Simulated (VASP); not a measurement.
Crystal: Mg3Cd2Te3.

```xyz
8
Lattice="4.6492 0.0000 0.0000 0.0000 4.6537 0.0000 0.0000 0.0000 9.0812" Properties=species:S:1:pos:R:3 pbc="T T T"
Mg    2.3246    0.0000    0.0000
Mg    0.0000    2.3269    4.5406
Mg    0.0000    2.3269    0.0000
Cd    0.0000    0.0000    2.1921
Cd    0.0000    0.0000    6.8890
Te    2.3246    2.3269    2.2394
Te    2.3246    2.3269    6.8417
Te    2.3246    0.0000    4.5406
```

The cell was generated, and may not be a known phase.

- Program: VASP 6.6.1
- Task: relaxation of cell and atoms
- Functional: PBE
- Potentials or basis: VASP PAW PBE potentials, release 64 (Mg, Cd, Te)
- Cutoff: 600 eV
- k mesh: 4 × 4 × 2
- Occupations: gaussian, width 0.2 eV
- Spin: no spin polarisation

At the start: pressure 1.9 GPa; volume 24.56 Å³/atom.

Where does the relaxation end?

Over 12 steps the energy falls by 133.1 meV/atom and the volume is 25.97 Å³/atom (+5.7 %); space group Pmmm (No. 47, to 0.1 Å) before and after.

The path:
```tsv
step	energy change (eV)	largest force (eV/Å)	pressure (GPa)	volume (Å³)
1	0.0000	1.3405	1.92	196.48
2	-0.2740	1.1308	-0.18	204.92
3	-0.4663	0.9777	-2.29	217.46
4	-0.7170	0.8047	-1.66	213.99
5	-0.9448	0.6017	1.61	202.99
6	-0.9894	0.1818	0.12	207.06
7	-0.9948	0.2088	0.43	206.16
8	-1.0253	0.1960	0.26	207.48
9	-1.0483	0.1708	-0.04	209.90
10	-1.0566	0.1355	-0.08	209.66
11	-1.0621	0.0953	-0.16	209.27
12	-1.0649	0.0613	0.16	207.72
```

Final structure:
```xyz
8
Lattice="4.1721 0.0000 0.0000 0.0000 5.1486 0.0000 0.0000 0.0000 9.6705" Properties=species:S:1:pos:R:3 pbc="T T T"
Mg    2.0860    0.0000    0.0000
Mg    4.1721    2.5743    4.8352
Mg    4.1721    2.5743    0.0000
Cd    4.1721    0.0000    2.3330
Cd    4.1721    0.0000    7.3375
Te    2.0860    2.5743    1.9808
Te    2.0860    2.5743    7.6897
Te    2.0860    0.0000    4.8352
```

Caveat: the relaxation stopped at a loose force limit of 0.08 eV/Å, so its end isn't a converged minimum.

Cost: the PBE cell relaxation behind this (8 atoms in its input) took 11 min on one MPI rank of AMD EPYC 9R45 (Zen 5). The command was `mpirun -np 1 vasp_std > vasp.out`. The host was shared with other jobs.
